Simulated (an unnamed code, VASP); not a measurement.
Two plane-wave programs on HC10

```
C H
1.0
     8.54367    0.00000    0.00000
    -2.13592    8.61105    0.00000
     0.00000    0.00000   22.77880
C H
20 2
Direct
  0.07821 0.97949 0.17560
  0.57821 0.97949 0.17560
  0.41154 0.97949 0.17560
  0.91154 0.97949 0.17560
  0.32308 0.95898 0.22918
  0.82308 0.95898 0.22918
  0.15641 0.95898 0.22918
  0.65641 0.95898 0.22918
  0.06690 0.93838 0.28268
  0.56690 0.93838 0.28268
  0.40229 0.93838 0.28268
  0.90229 0.93838 0.28268
  0.31111 0.91767 0.33642
  0.81111 0.91767 0.33642
  0.14772 0.91767 0.33642
  0.64772 0.91767 0.33642
  0.04737 0.89880 0.38539
  0.54737 0.89880 0.38539
  0.40203 0.89879 0.38539
  0.90203 0.89879 0.38539
  0.23002 0.23213 0.54343
  0.33759 0.23213 0.54343
```

Alike in both runs: task single point; functional PBE; k mesh 4 × 3 × 1; occupations gaussian, width 0.1 eV; no spin polarisation.

|  | VASP | unnamed code |
| --- | --- | --- |
| version | VASP 6.6.1 | unnamed code |
| potentials or method | VASP PAW PBE potentials, release 64 (C, H) | scalar-relativistic, plane waves, PAW |
| plane-wave cutoff (eV) | 520 | 420 |
| valence electrons in the cell | 82 | 82 |

The unnamed code gave:

| Quantity | Value |
| --- | --- |
| gap on the k mesh at the Fermi level (eV) | 0.26 |
| least direct gap on the mesh (eV) | 0.36 |
| rms of the force components (eV/Å) | 1.843 |

Problem. What did VASP give for the same quantities?

Solution. gap on the k mesh at the Fermi level (eV): 0.26; least direct gap on the mesh (eV): 0.36; rms of the force components (eV/Å): 1.836.

Atom by atom the forces differ by 0.024 eV/Å (rms over components).

Run times:

|  | VASP | unnamed code |
| --- | --- | --- |
| wall time | not given | 81 s |
| run on | 1 core | 2 threads |
| processor | Intel Xeon 6975P-C (Granite Rapids) | Arm Neoverse N1 |
| launch command | `mpirun -np 1 vasp_std > vasp.out` | `dft run input.yaml --threads 2 --pin off --max-ram 6144MiB --backend cpu --events-out ev --progress --plain --runs-dir out` |

Each run was timed once on a host shared with other jobs, which can slow it. A time includes anything else that the run computed. The unnamed code was a development build.
